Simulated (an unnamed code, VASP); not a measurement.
## Si3Sn: VASP beside the unnamed code

```
CELL_PARAMETERS angstrom
3.98025 0.00000 0.00000
0.00000 3.98025 0.00000
0.00000 0.00000 4.49336
ATOMIC_POSITIONS crystal
Si 0.00000 0.00000 0.66801
Si 0.00000 0.00000 0.33199
Si 0.00000 0.00000 0.00000
Sn 0.50000 0.50000 0.50000
```

Alike in both runs: task relaxation of cell and atoms; functional PBE; k mesh 4 × 4 × 4; occupations gaussian, width 0.1 eV; no spin polarisation.

|  | VASP | unnamed code |
| --- | --- | --- |
| version | VASP 6.6.1 | unnamed code |
| potentials or method | VASP PAW PBE potentials, release 64 (Si, Sn_d), cutoff 600 eV | scalar-relativistic, plane waves, PAW |
| valence electrons in the cell | 26 | 26 |

```csv
,VASP,unnamed code,unnamed code less VASP
"gap on the k mesh at the Fermi level, each at its own relaxed structure (eV)",none,none,-
relaxed volume (Å³/atom),23.43,23.48,+0.046
relaxed cell length with the largest relative difference (Å),3.613,3.615,+0.0025
```

A gap of «none» marks a metal or a gap that the smearing closes.

The k mesh is coarse, so the values compare programs but aren't converged. Noted on VASP's run: the volume moved by over 15 %.

Run times:

- unnamed code: 77 s of wall time on 1 thread of an Intel Xeon at 2.5 GHz (Skylake/Cascade Lake), started by `dft run input.yaml --threads 1 --pin off --max-ram 2560MiB --backend cpu --events-out ev --progress --plain --runs-dir out`.

Each run was timed once on a shared host, so it is rough. The unnamed code's time covers its whole relaxation, of 21 steps. The unnamed code was a development build.
